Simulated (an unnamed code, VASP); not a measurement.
# Mg2Br3: VASP beside the unnamed code

Contents of INCAR:

```
SYSTEM = Mg2Br3
PREC = Accurate ; ENCUT = 600
EDIFF = 1E-6 ; ISMEAR = 0
SIGMA = 0.1 ; LREAL = .FALSE.
LASPH = .TRUE. ; NELM = 80
ALGO = Normal ; ISIF = 3
LWAVE = .FALSE. ; LCHARG = .FALSE.
GGA = PE ; IBRION = 2
NSW = 90 ; EDIFFG = -0.04
```

KPOINTS

```
Automatic mesh
0
G
  6 6 4
  0 0 0
```

Contents of POSCAR:

```
Mg2Br3
1.0
    4.5082638255      0.0000000000      0.0000000000
   -2.2541319127      3.9042709998      0.0000000000
    0.0000000000      0.0000000000      7.0141262057
Mg Br
2 3
Direct
    0.3333333333      0.6666666667      0.2450000000
    0.6666666667      0.3333333333      0.7550000000
    0.0000000000      0.0000000000      0.0000000000
    0.3333333333      0.6666666667      0.6450000000
    0.6666666667      0.3333333333      0.3550000000
```

Input for the unnamed code:

```yaml
crystal:
  lattice:
    - [4.5082638255, 0.0, 0.0]
    - [-2.2541319127, 3.9042709998, 0.0]
    - [0.0, 0.0, 7.0141262057]
  atoms:
    - { symbol: Mg, position: [0.3333333333, 0.6666666667, 0.245] }
    - { symbol: Mg, position: [0.6666666667, 0.3333333333, 0.755] }
    - { symbol: Br, position: [0.0, 0.0, 0.0] }
    - { symbol: Br, position: [0.3333333333, 0.6666666667, 0.645] }
    - { symbol: Br, position: [0.6666666667, 0.3333333333, 0.355] }
basis:
  ecutwfc: 420
kpoints:
  mp_grid: { grid: [6, 6, 4] }
hamiltonian:
  xc: pbe
scf:
  occupations: { method: gaussian, width: 0.1 }
  lower_state_search: "off"
output:
  forces: true
  stress: true
  eigenvalues: true
relax:
  adjacent_minimum: "off"
  f_tol: 0.04
  max_steps: 70
  cell: { stress_tol: 0.4 }
```

Alike in both runs: task relaxation of cell and atoms; functional PBE; k mesh 6 × 6 × 4; occupations gaussian, width 0.1 eV; no spin polarisation.

|  | VASP | unnamed code |
| --- | --- | --- |
| version | VASP 6.6.1 | unnamed code |
| potentials or method | VASP PAW PBE potentials, release 64 (Mg, Br) | scalar-relativistic, plane waves, PAW |
| plane-wave cutoff (eV) | 600 | 420 |
| valence electrons in the cell | 25 | 41 |

The unnamed code gave:

| Item | Value |
| --- | --- |
| gap on the k mesh at the Fermi level, each at its own relaxed structure (eV) | none |
| relaxed volume (Å³/atom) | 30.23 |
| relaxed length of the cell vector where the two differ most in proportion (Å) | 10.200 |

Task: Estimate VASP's values.

Result: gap on the k mesh at the Fermi level, each at its own relaxed structure (eV): none; relaxed volume (Å³/atom): 29.24; relaxed length of the cell vector where the two differ most in proportion (Å): 9.950.

A gap of «none» marks a metal or a gap that the smearing closes. VASP's potentials hold 25 valence electrons a cell and the unnamed code's 41, so a difference there can come from the potentials and not from the codes.

Noted on VASP's run: the volume moved by over 15 %.

How long it took:

- unnamed code: 48 s of wall time on 1 thread of an Intel Xeon Platinum 8581C (Emerald Rapids), started by `dft run input.yaml --threads 1 --pin off --max-ram 2560MiB --backend cpu --events-out ev --progress --plain --runs-dir out`.

Each run was timed once on a host shared with other jobs, which can slow it. The unnamed code's time covers its whole relaxation, of 17 steps. The unnamed code was a development build. These times show the scale of the cost.
